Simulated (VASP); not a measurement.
Wanted: the native input for a VASP 6.6.1 run.

- Task: relaxation of cell and atoms
- Functional: PBE
- Potentials or basis: VASP PAW PBE potentials, release 64 (Si)
- Cutoff: 500 eV
- k mesh: 8 × 8 × 8
- Occupations: gaussian, width 0.02 eV
- Spin: no spin polarisation
- Dipole correction: no
- Further INCAR settings: ALGO = Normal; EDIFF = 1e-07; IBRION = 2; EDIFFG = -0.003; NSW = 50; ISIF = 3

The structure of Si lies in POSCAR:

```
Si
1.0
    0.0000000000      2.7460490959      2.7460490959
    2.7460490959      0.0000000000      2.7460490959
    2.7460490959      2.7460490959      0.0000000000
Si
2
Direct
    0.0000000000      0.0000000000      0.0000000000
    0.2500000000      0.2500000000      0.2500000000
```

These files were run (other wordings do the same):

INCAR

```
SYSTEM = Si
  ALGO = Normal
  EDIFF = 1E-7
  EDIFFG = -0.003
  ENCUT = 500
  GGA = PE
  GGA_COMPAT = .FALSE.
  IBRION = 2
  ISIF = 3
  ISMEAR = 0
  LASPH = .TRUE.
  LCHARG = .FALSE.
  LREAL = .FALSE.
  LWAVE = .FALSE.
  NELM = 120
  NELMIN = 4
  NSW = 50
  PREC = Accurate
  SIGMA = 0.02
```

KPOINTS

```
k-points
0
G
  8 8 8
  0 0 0
```

Potentials or basis: VASP PAW PBE potentials, release 64 (Si).

Launch:

```console
$ cat potpaw_PBE.64/Si/POTCAR > POTCAR
$ mpirun -np 1 vasp_std > vasp.out
```

It gave:

```
Relaxed volume                        : 20.44 Å³/atom
Relaxed cell                          : a = 3.867 Å, b = 3.867 Å, c = 3.867 Å, α = 60.00°, β = 60.00°, γ = 60.00°
Space group after relaxing (to 0.1 Å) : Fd-3m (No. 227)
Energy gained by relaxing             : 0.9 meV/atom
Ionic steps                           : 3
Pressure after relaxing               : 0.0 GPa
Band gap on the k mesh                : 0.65 eV (least direct gap 2.56 eV)
```

It took 15 s on 1 thread of Intel Xeon 8481C, on a shared host, peak memory 0.15 GiB.
